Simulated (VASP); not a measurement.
Wanted: the native input for a VASP 6.6.1 run.

| Quantity | Value |
| --- | --- |
| Task | electric field gradients |
| Functional | PBE |
| Potentials or basis | VASP PAW PBE potentials, release 64 (Be, Br, F) |
| Cutoff | 520 eV |
| k mesh | 2 × 2 × 2 |
| Occupations | tetrahedron |
| Spin | no spin polarisation |
| Dipole correction | no |
| Further INCAR settings | ALGO = Normal; EDIFF = 1e-08; NBANDS = 120 |

The structure of Be12BrF23 (a cell with a defect) lies in POSCAR:

```
Be12BrF23
1.0
    8.5297490000      0.0000000000      0.0000000000
    0.0000000000      8.5297490000      0.0000000000
    0.0000000000      0.0000000000      8.5297490000
Be Br F
12 1 23
Direct
    0.2500000000      0.5000000000      0.0000000000
    0.7500000000      0.0000000000      0.5000000000
    0.0000000000      0.2500000000      0.5000000000
    0.5000000000      0.7500000000      0.0000000000
    0.2500000000      0.0000000000      0.5000000000
    0.7500000000      0.5000000000      0.0000000000
    0.5000000000      0.2500000000      0.0000000000
    0.0000000000      0.7500000000      0.5000000000
    0.5000000000      0.0000000000      0.2500000000
    0.0000000000      0.5000000000      0.7500000000
    0.0000000000      0.5000000000      0.2500000000
    0.5000000000      0.0000000000      0.7500000000
    0.1454010000      0.1454010000      0.5329310000
    0.6454010000      0.6454010000      0.0329310000
    0.1454010000      0.8545990000      0.4670690000
    0.6454010000      0.3545990000      0.9670690000
    0.3545990000      0.3545990000      0.0329310000
    0.8545990000      0.8545990000      0.5329310000
    0.8545990000      0.1454010000      0.4670690000
    0.3545990000      0.6454010000      0.9670690000
    0.5329310000      0.1454010000      0.1454010000
    0.0329310000      0.6454010000      0.6454010000
    0.4670690000      0.1454010000      0.8545990000
    0.9670690000      0.6454010000      0.3545990000
    0.0329310000      0.3545990000      0.3545990000
    0.5329310000      0.8545990000      0.8545990000
    0.4670690000      0.8545990000      0.1454010000
    0.9670690000      0.3545990000      0.6454010000
    0.1454010000      0.4670690000      0.8545990000
    0.6454010000      0.9670690000      0.3545990000
    0.1454010000      0.5329310000      0.1454010000
    0.6454010000      0.0329310000      0.6454010000
    0.8545990000      0.4670690000      0.1454010000
    0.3545990000      0.9670690000      0.6454010000
    0.3545990000      0.0329310000      0.3545990000
    0.8545990000      0.5329310000      0.8545990000
```

The input as run:

INCAR

```
PREC = Accurate
ENCUT = 520
EDIFF = 1E-8
ISMEAR = -4
SIGMA = 0.1
LREAL = F
LASPH = T
NELM = 120
ALGO = Normal
ISIF = 2
LWAVE = F
LCHARG = F
GGA = PE
LEFG = T
NBANDS = 120
GGA_COMPAT = F
```

KPOINTS

```
regular mesh
0
Gamma
  2 2 2
```

Potentials or basis: VASP PAW PBE potentials, release 64 (Be, Br, F).

Command:

```console
$ cat potpaw_PBE.64/Be/POTCAR potpaw_PBE.64/Br/POTCAR potpaw_PBE.64/F/POTCAR > POTCAR
$ mpirun -np 1 vasp_std > vasp.out
```

Results of the run:

The pressure is 7.0 GPa, the largest force is 16.916 eV/Å and the band gap on the k mesh is 6.43 eV. The largest electric field gradient by atom is Be -0.6, -1.7 (each value once); Br -165.6; F +108.6, +112.5, +108.7, +108.5, +108.3, +107.8, +111.3 (each value once) V/Å².

Caveat: without QUAD_EFG the Cq values of the log hold for a quadrupole moment of 1 mb, not for the nuclei.

Wall time 26 min on 1 thread of Intel Xeon 8259CL (shared host), peak memory 0.75 GiB.
